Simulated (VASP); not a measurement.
Set up this calculation in VASP 6.6.1, as the native input.

```yaml
Task: relaxation of the atoms
Functional: PBE
Dispersion: D3(BJ)
Potentials_or_basis: VASP PAW PBE potentials, release 64 (Cu, H)
Cutoff: 520 eV
k_mesh: 4 × 4 × 1
Occupations: gaussian, width 0.1 eV
Spin: no spin polarisation
Dipole_correction: yes
Atoms_held_fixed_from_0: "[0, 1, 2, 3, 4, 5, 6, 7]"
Further_INCAR_settings: LREAL = Auto; ALGO = Normal; EDIFF = 1e-07; IBRION = 2; EDIFFG = -0.04; NSW = 100
```

The structure of Cu8H lies in POSCAR:

```
Cu8H
1.0
    5.0393684365      0.0000000000      0.0000000000
    0.0000000000      5.0393684365      0.0000000000
    0.0000000000      0.0000000000     23.3450573916
Cu H
16 2
Selective dynamics
Direct
    0.2500000000      0.2500000000      0.3426849575  F F F
    0.2500000000      0.7500000000      0.3426849575  F F F
    0.7500000000      0.2500000000      0.3426849575  F F F
    0.7500000000      0.7500000000      0.3426849575  F F F
    0.5000000000      0.5000000000      0.4190045727  F F F
    0.5000000000      0.0000000000      0.4190045727  F F F
    0.0000000000      0.5000000000      0.4190045727  F F F
    0.0000000000      0.0000000000      0.4190045727  F F F
    0.7500000000      0.7500000000      0.4969383641  T T T
    0.7500000000      0.2500000000      0.4969383641  T T T
    0.2500000000      0.7500000000      0.4969383641  T T T
    0.2500000000      0.2500000000      0.4969383641  T T T
    0.0000000000      0.0000000000      0.5726499996  T T T
    0.0000000000      0.5000000000      0.5726499996  T T T
    0.5000000000      0.0000000000      0.5726499996  T T T
    0.5000000000      0.5000000000      0.5726499996  T T T
    0.0000000000      0.0000000000      0.6771689116  T T T
    0.0660148120     -0.1333856396      0.6771689116  T T T
```

The input as run:

INCAR

```
SYSTEM = Cu8H
PREC = Accurate ; ENCUT = 520
EDIFF = 1E-7 ; ISMEAR = 0
SIGMA = 0.1 ; LREAL = Auto
LASPH = .True. ; NELM = 60
ALGO = Normal ; ISIF = 2
LWAVE = .False. ; LCHARG = .False.
LDIPOL = .True. ; IDIPOL = 3
DIPOL = 0.5 0.5 0.482 ; GGA = PE
IVDW = 12 ; IBRION = 2
NSW = 100 ; EDIFFG = -0.04
LUSENCCL = .False.
```

KPOINTS

```
regular mesh
0
Gamma
  4 4 1
  0 0 0
```

Potentials or basis: VASP PAW PBE potentials, release 64 (Cu, H).

Launch:

```sh
$ cat potpaw_PBE.64/Cu/POTCAR potpaw_PBE.64/H/POTCAR > POTCAR
$ mpirun -np 1 vasp_std > vasp.out
```

Results of the run:

```
Energy gained by relaxing  : 0.5 meV/atom
Ionic steps                : 24
Band gap on the k mesh     : zero (bands 89 and 90 overlap by 0.94 eV)
Dispersion energy per atom : -0.378 eV
```

Run time: 45 min on 1 × NVIDIA H100 80GB with 1 thread of AMD EPYC 7R13 Processor (Zen 3), on a shared host, peak memory 1.8 GiB.
